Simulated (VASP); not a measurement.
# SrTiO3 (I4/mcm) in VASP: single point with PBEsol

Aim: the single point of SrTiO3 with PBEsol.

Program: VASP 6.6.1. These are calculated values, not measurements. Logs are shortened: lines on timing, memory, paths and dates and some standing lists are left out, and cuts for length are marked.

## (1) The cell of the first run

Symmetry: I4/mcm, No. 140, tetragonal system. Conventional cell: a = 5.487 Å, b = 5.487 Å, c = 7.809 Å, α = 90.00°, β = 90.00°, γ = 90.00°. Sr (site symmetry -42m) has 12 O at 2.62 to 2.89 Å and 8 Ti at 3.37 Å within 3.5 Å. Ti (site symmetry 4/m) has 6 O at 1.95 Å within 2.6 Å. O (site symmetry 422) has 2 Ti at 1.95 Å within 2.6 Å. Within 2.9 Å of O (site symmetry m2m) lie 2 Ti at 1.95 Å and 4 Sr at 2.62 to 2.89 Å and 8 O at 2.76 Å.

## (2) Single point, PBEsol

INCAR reads:

```
  PREC = Accurate
  ENCUT = 600
  EDIFF = 1E-6
  ISMEAR = 0
  SIGMA = 0.02
  LREAL = F
  LASPH = T
  NELM = 120
  ALGO = Normal
  ISIF = 2
  LWAVE = F
  LCHARG = T
  GGA = PS
  LELF = T
  LVHAR = T
  NBANDS = 51
  GGA_COMPAT = F
```

KPOINTS reads:

```
Automatic mesh
0
Gamma
  8 8 8
```

POSCAR reads:

```
SrTiO3
1.0
   -2.7436076824      2.7436076824      3.9043131042
    2.7436076824     -2.7436076824      3.9043131042
    2.7436076824      2.7436076824     -3.9043131042
Sr Ti O
2 2 6
Direct
    0.7500000000      0.2500000000      0.5000000000
    0.2500000000      0.7500000000      0.5000000000
    0.0000000000      0.0000000000      0.0000000000
    0.5000000000      0.5000000000      0.0000000000
    0.2500000000      0.2500000000      0.0000000000
    0.7500000000      0.7500000000      0.0000000000
    0.7253684871      0.2253684871      0.9507369742
    0.2253684871      0.2746315129      0.5000000000
    0.2746315129      0.7746315129      0.0492630258
    0.7746315129      0.7253684871      0.5000000000
```

Potentials or basis: VASP PAW PBE potentials, release 64 (Sr_sv, Ti_sv, O).

The run is started by

```console
> cat potpaw_PBE.64/Sr_sv/POTCAR potpaw_PBE.64/Ti_sv/POTCAR potpaw_PBE.64/O/POTCAR > POTCAR
> mpirun -np 1 vasp_std > vasp.out
```

OUTCAR:

```text
PREC = Accurate
   ENCUT = 600
   EDIFF = 1E-6
   ISMEAR = 0
   LREAL = F
   LASPH = T
   NELM = 120
   ISIF = 2
   GGA = PS

 ion  position               nearest neighbor table
   1  0.750  0.250  0.500-   7 2.62   8 2.62   9 2.62  10 2.62   5 2.74   6 2.74   6 2.74   5 2.74
                             7 2.89   9 2.89   8 2.89  10 2.89   4 3.37   3 3.37   3 3.37   4 3.37
   2  0.250  0.750  0.500-   7 2.62   8 2.62   9 2.62  10 2.62   5 2.74   6 2.74   5 2.74   6 2.74
                             9 2.89   8 2.89  10 2.89   7 2.89   3 3.37   4 3.37   4 3.37   3 3.37
   3  0.000  0.000  0.000-   7 1.95   9 1.95   8 1.95  10 1.95   5 1.95   6 1.95   1 3.37   2 3.37
                             1 3.37   2 3.37   2 3.37   2 3.37   1 3.37   1 3.37
   4  0.500  0.500  0.000-   7 1.95   9 1.95  10 1.95   8 1.95   5 1.95   6 1.95   2 3.37   1 3.37
                             2 3.37   1 3.37   2 3.37   2 3.37   1 3.37   1 3.37
   5  0.250  0.250  0.000-   3 1.95   4 1.95   1 2.74   2 2.74   2 2.74   1 2.74
   6  0.750  0.750  0.000-   3 1.95   4 1.95   1 2.74   2 2.74   1 2.74   2 2.74
   7  0.725  0.225  0.951-   3 1.95   4 1.95   1 2.62   2 2.62   1 2.89   2 2.89
   8  0.225  0.275  0.500-   4 1.95   3 1.95   1 2.62   2 2.62   1 2.89   2 2.89
   9  0.275  0.775  0.049-   3 1.95   4 1.95   1 2.62   2 2.62   2 2.89   1 2.89
  10  0.775  0.725  0.500-   3 1.95   4 1.95   1 2.62   2 2.62   1 2.89   2 2.89

  LATTYP: Found a body centered tetragonal cell.
 ALAT       =     5.4872153648
 C/A-ratio  =     1.4230580885

  Lattice vectors:

 A1 = (  -2.7436076824,   2.7436076824,   3.9043131042)
 A2 = (   2.7436076824,  -2.7436076824,   3.9043131042)
 A3 = (   2.7436076824,   2.7436076824,  -3.9043131042)

Analysis of symmetry for initial positions (statically):
=====================================================================
 Subroutine PRICEL returns:
 Original cell was already a primitive cell.

 Routine SETGRP: Setting up the symmetry group for a
 body centered tetragonal supercell.

 Subroutine GETGRP returns: Found 16 space group operations
 (whereof  8 operations were pure point group operations)
 out of a pool of 16 trial point group operations.

The static configuration has the point symmetry C_4h.
 The point group associated with its full space group is D_4h.

Analysis of symmetry for dynamics (positions and initial velocities):
=====================================================================
 Subroutine PRICEL returns:
 Original cell was already a primitive cell.

 Routine SETGRP: Setting up the symmetry group for a
 body centered tetragonal supercell.

 Subroutine GETGRP returns: Found 16 space group operations
 (whereof  8 operations were pure point group operations)
 out of a pool of 16 trial point group operations.
[... 132 lines left out ...]
   EFERMI =   0.00;   METHOD = LEGACY
   ISMEAR =     0;   SIGMA  =   0.02  broadening in eV -4-tet -1-fermi 0-gaus
   EFERMI_NEDOS =   21; number of points for ismear=-14 and -15
   IALGO  =     38    algorithm
   IMIX   =      4    mixing-type and parameters
     AMIX     =   0.40;   BMIX     =  1.00
     AMIX_MAG =   1.60;   BMIX_MAG =  1.00
  volume/ion in A,a.u.               =      11.76        79.33
  Fermi-wavevector in a.u.,A,eV,Ry     =   1.439976  2.721160 28.212103  2.073531
  Thomas-Fermi vector in A             =   2.558772
   LORBIT       =      0    0 simple, 1 ext, 2 COOP (PROOUT), +10 PAW based schemes
   GGA     = PS    functional components
   LHFCALC =     F    Hartree Fock is set to
   AEXX    =    0.0000 exact exchange contribution
   IVDW    =     0    specifies the selected vdW correction
   LEPSILON=     F    determine dielectric tensor
   LRPA    =     F    only Hartree local field effects (RPA)
 non-spin polarized calculation
 Gauss-broadening in eV      SIGMA  =   0.02
  energy-cutoff  :      600.00
  volume of cell :      117.56
 maximum number of plane-waves:      3954
 NGX is ok and might be reduce to    48

 number of electron      79.9999999 magnetization

 Free energy of the ion-electron system (eV)
  ---------------------------------------------------
  ext. energy  EPLUGINS =         0.00000000
  ---------------------------------------------------
  free energy    TOTEN  =       -84.05410219 eV

  energy without entropy =      -84.05410219  energy(sigma->0) =      -84.05410219

 E-fermi :   4.0949     XC(G=0): -11.6097

 val. band max:        4.0093557742   @ k =  -0.1250   0.1250   0.0000
 cond. band min:       5.9479372932   @ k =   0.0000   0.0000   0.0000
 fundamental gap:      1.9385815191
 Fermi energy:         4.0949026096

 k-point     1 :       0.0000    0.0000    0.0000
  band No.  band energies     occupation
      1     -52.0869      2.00000
      2     -52.0818      2.00000
      3     -28.5214      2.00000
      4     -28.5205      2.00000
      5     -28.5205      2.00000
      6     -28.4542      2.00000
[... 1285 lines left out ...]
     50      11.2620      0.00000
     51      11.7209      0.00000

 [... further k-points ...]

------------------------ aborting loop because EDIFF is reached ----------------------------------------

  FORCE on cell =-STRESS in cart. coord.  units (eV):
  Direction    XX          YY          ZZ          XY          YZ          ZX
  --------------------------------------------------------------------------------------
  -------------------------------------------------------------------------------------
  Total        0.3912064      0.3912064      0.4157065      0.0000000     -0.0000000      0.0000000
  in kB        5.3317273      5.3317273      5.6656366      0.0000000     -0.0000000      0.0000000
  external PRESSURE =       5.4430304 kB  Pullay stress =       0.0000000 kB

 VOLUME and BASIS-vectors are now :
 -----------------------------------------------------------------------------
  energy-cutoff  :      600.00
  volume of cell :      117.56
      direct lattice vectors                 reciprocal lattice vectors
    -2.743607682  2.743607682  3.904313104     0.000000000  0.182241799  0.128063500
     2.743607682 -2.743607682  3.904313104     0.182241799  0.000000000  0.128063500
     2.743607682  2.743607682 -3.904313104     0.182241799  0.182241799  0.000000000

 POSITION                                       TOTAL-FORCE (eV/Angst)
 -----------------------------------------------------------------------------------
      0.00000      2.74361      1.95216         0.000000      0.000000      0.000000
      2.74361      0.00000      1.95216        -0.000000      0.000000      0.000000
      0.00000      0.00000      0.00000         0.000000      0.000000      0.000000
      0.00000      0.00000      3.90431        -0.000000      0.000000      0.000000
      0.00000      0.00000      1.95216         0.000000      0.000000      0.000000
      0.00000      0.00000      5.85647         0.000000      0.000000      0.000000
      1.23665      3.98025     -0.00000         0.004821      0.004821     -0.000000
      1.50696      1.23665      0.00000        -0.004821      0.004821     -0.000000
      1.50696     -1.23665      3.90431        -0.004821     -0.004821      0.000000
      1.23665      1.50696      3.90431         0.004821     -0.004821      0.000000
 -----------------------------------------------------------------------------------
    total drift:                               -0.000000     -0.000000     -0.000000

  FREE ENERGIE OF THE ION-ELECTRON SYSTEM (eV)
  ---------------------------------------------------
  free  energy   TOTEN  =       -84.0541021866 eV

  energy  without entropy=      -84.0541021866  energy(sigma->0) =      -84.05410219
```

OSZICAR:

```text
N       E                     dE             d eps       ncg     rms          rms(c)
DAV:   1     0.105005705258E+04    0.10501E+04   -0.43681E+04  6018   0.191E+03
DAV:   2     0.641267412726E+02   -0.98593E+03   -0.92157E+03  6379   0.530E+02
DAV:   3    -0.947507424462E+02   -0.15888E+03   -0.15446E+03  7843   0.197E+02
DAV:   4    -0.103056852294E+03   -0.83061E+01   -0.82850E+01  9116   0.447E+01
DAV:   5    -0.103378475651E+03   -0.32162E+00   -0.32125E+00  8876   0.719E+00    0.391E+01
DAV:   6    -0.837518086687E+02    0.19627E+02   -0.99999E+01  8804   0.706E+01    0.236E+01
DAV:   7    -0.842191643164E+02   -0.46736E+00   -0.16938E+01  8072   0.229E+01    0.165E+01
DAV:   8    -0.842865479162E+02   -0.67384E-01   -0.34704E+00  8137   0.157E+01    0.485E+00
DAV:   9    -0.840626897198E+02    0.22386E+00   -0.88216E-01  8096   0.838E+00    0.138E+00
DAV:  10    -0.840896426382E+02   -0.26953E-01   -0.38168E-01  7508   0.296E+00    0.162E+00
DAV:  11    -0.840536798246E+02    0.35963E-01   -0.11264E-01  8071   0.248E+00    0.227E-01
DAV:  12    -0.840541373314E+02   -0.45751E-03   -0.12329E-02  7564   0.530E-01    0.121E-01
DAV:  13    -0.840540632622E+02    0.74069E-04   -0.79762E-04  9322   0.225E-01    0.567E-02
DAV:  14    -0.840541258196E+02   -0.62557E-04   -0.28877E-04  8074   0.104E-01    0.478E-02
DAV:  15    -0.840541031521E+02    0.22668E-04   -0.64499E-05  9279   0.564E-02    0.183E-02
DAV:  16    -0.840541021282E+02    0.10239E-05   -0.31645E-05  7944   0.248E-02    0.547E-03
DAV:  17    -0.840541021866E+02   -0.58431E-07   -0.33024E-06  5336   0.107E-02
   1 F= -.84054102E+02 E0= -.84054102E+02  d E =-.101447E-11
```

Run time: 11 min. Hardware: 1 thread of Intel Xeon Platinum 8375C at 2.90GHz (Ice Lake), shared host; peak memory 0.55 GiB.

Results:

```
Free energy            : -84.0541 eV
Pressure               : 0.5 GPa
Largest force          : 0.007 eV/Å
Band gap on the k mesh : 1.94 eV (least direct gap 1.95 eV)
```

Forces in eV/Å, atoms in the order of the input:
```
Sr   0.000  0.000  0.000
Sr   0.000  0.000  0.000
Ti   0.000  0.000  0.000
Ti   0.000  0.000  0.000
O    0.000  0.000  0.000
O    0.000  0.000  0.000
O    0.005  0.005  0.000
O   -0.005  0.005  0.000
O   -0.005 -0.005  0.000
O    0.005 -0.005  0.000
```

Caveat: the PAW data sets were made with another functional, which shifts forces and pressure a little.
